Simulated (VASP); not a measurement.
Runs of VASP 6.6.1 on InSb. The structure is that of space group I-4m2 (No. 119), or close to it. The cells are those of the table. 

```csv
cell,gap on the mesh (eV),pressure (GPa)
"a = 4.525, b = 4.525, c = 4.710 Å, angles 58.6, 58.6, 62.7°, 2 atoms",0.19,3.0
"a = 4.488, b = 4.488, c = 4.836 Å, angles 57.4, 57.4, 65.2°, 2 atoms",(a),2.7
"a = 5.101, b = 5.101, c = 4.002 Å, angles 66.9, 66.9, 46.2°, 2 atoms",none,(c)
"a = 4.552, b = 4.552, c = 4.644 Å, angles 59.3, 59.3, 61.3°, 2 atoms",(b),3.1
```

Alike in all rows: task single point; level PBE; potentials or basis VASP PAW PBE potentials, release 64 (In_d, Sb); no spin polarisation; k mesh 14 × 14 × 14; cutoff (eV) 520; smearing gaussian 0.15 eV.

Task: Fill in the values left out.

Result: (a) 0.11; (b) 0.14; (c) 1.7.

Caveats: semilocal functionals underestimate gaps, and a narrow one can read as zero; spin-orbit coupling is left out, which moves the levels of the heavy elements; the cell stands under pressure (at least some runs); the stress differs along the axes, from -3 to 4 GPa (at least some runs); the smearing spreads over this small gap (at least some runs).

A k mesh can miss the band edges, and the runs leave out spin-orbit coupling on In, Sb.

A gap of «none» marks levels without a gap at the run's occupations.

Timing: 4 timed runs behind this (PBE single point; inputs of 2 atoms) took 2.6 to 2.8 min of wall time each, on one MPI rank of Intel Xeon Platinum 8488C (Sapphire Rapids). Launch command: `mpirun -np 1 vasp_std > vasp.out`. The hosts were shared with other jobs.
